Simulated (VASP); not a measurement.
## BeSiSb2: single point with HSE06

BeSiSb2:

```
Be Sb Si
1.0
     4.12185    0.00000    0.00000
     0.00000    4.12185    0.00000
     0.00000    0.00000    5.77921
Be Sb Si
1 2 1
Direct
  0.00000 0.00000 0.00000
  0.00000 0.50000 0.22621
  0.50000 0.00000 0.77379
  0.50000 0.50000 0.50000
```

| Property | Result |
| --- | --- |
| Program | VASP 6.6.1 |
| Task | single point |
| Functional | HSE06 |
| Potentials or basis | VASP PAW PBE potentials, release 64 (Be, Sb, Si) |
| Cutoff | 520 eV |
| k mesh | 4 × 4 × 2 |
| Occupations | fermi-dirac, width 0.02 eV |
| Spin | no spin polarisation |

```json
{
 "Pressure": "-1.0 GPa",
 "Largest force": "0.057 eV/Å",
 "Band gap on the k mesh": "0.43 eV (least direct gap 0.94 eV)"
}
```

Forces in eV/Å, atoms in the order of the input:
```
Be   0.000  0.000  0.000
Sb   0.000  0.000  0.057
Sb   0.000  0.000 -0.057
Si   0.000  0.000  0.000
```

Stress tensor (GPa, compression positive):
```
-0.71  0.00  0.00
 0.00 -0.71  0.00
 0.00  0.00 -1.68
```

Levels at points of the mesh, in eV from the valence-band top:
| k point | band 6 | band 7 | band 8 | band 9 | band 10 | band 11 |
| --- | --- | --- | --- | --- | --- | --- |
| (0.00, 0.00, 0.00) | -0.18 | 0.00 | 0.00 | 0.94 | 1.60 | 3.06 |
| (0.50, 0.00, 0.00) | -3.53 | -2.12 | -1.03 | 2.18 | 4.07 | 4.46 |
| (0.50, 0.50, 0.00) | -3.14 | -3.14 | -2.20 | 0.43 | 1.51 | 1.51 |
| (0.00, 0.00, 0.50) | -2.51 | -1.73 | -1.73 | 1.48 | 1.75 | 3.95 |
| (0.50, 0.00, 0.50) | -1.80 | -0.93 | -0.91 | 0.68 | 3.19 | 3.53 |
| (0.50, 0.50, 0.50) | -3.85 | -3.85 | -3.31 | 4.12 | 4.52 | 4.52 |

It took 9.1 min on 1 thread of Intel Xeon 8481C, on a shared host, peak memory 0.34 GiB.

Caveat: the k points lie up to 0.54 Å⁻¹ apart; the PAW data sets were made with another functional, which shifts forces and pressure a little; spin-orbit coupling is left out, which moves the levels of the heavy elements. A k mesh can miss the band edges.
